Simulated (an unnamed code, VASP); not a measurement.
## NbB2P3: VASP beside the unnamed code

```
CELL_PARAMETERS angstrom
5.31839 0.00000 0.00000
-2.65919 4.60586 0.00000
0.00000 0.00000 2.91292
ATOMIC_POSITIONS crystal
Nb 0.00000 0.00000 0.00000
B 0.33333 0.66667 0.00000
B 0.66667 0.33333 0.00000
P 0.50000 0.00000 0.50000
P 0.50000 0.50000 0.50000
P 0.00000 0.50000 0.50000
```

Change from the starting cell: species swapped into the PrB2Ru3 type (P6/mmm, No. 191).

Alike in both runs: functional PBE; k mesh 12 × 12 × 12; occupations gaussian, width 0.1 eV; no spin polarisation.

The unnamed code relaxed the structure, and its values are those at the end. VASP's run is a single point on that final structure, the one shown.

|  | VASP | unnamed code |
| --- | --- | --- |
| version | VASP 6.6.1 | unnamed code |
| potentials or method | VASP PAW PBE potentials, release 64 (Nb_sv, B, P) | scalar-relativistic, plane waves, PAW |
| plane-wave cutoff (eV) | 520 | 420 |
| valence electrons in the cell | 34 | 34 |

The unnamed code gave:

```
gap on the k mesh at the Fermi level (eV) : none
pressure (GPa)                            : 0.0
```

Problem. What did VASP give for the same quantities?

Solution. gap on the k mesh at the Fermi level (eV): none; pressure (GPa): -0.2.

A gap of «none» marks a metal or a gap that the smearing closes.

Run times:

- unnamed code: 53 s of wall time on 1 thread of an Intel Xeon Platinum 8375C (Ice Lake), started by `dft run input.yaml --threads 1 --pin off --max-ram 2048MiB --backend cpu --events-out ev --progress --plain --runs-dir out`.

Each run was timed once on a host shared with other jobs, which can slow it. The unnamed code's time covers its whole relaxation, of 5 steps. The unnamed code was a development build. These times show the scale of the cost.
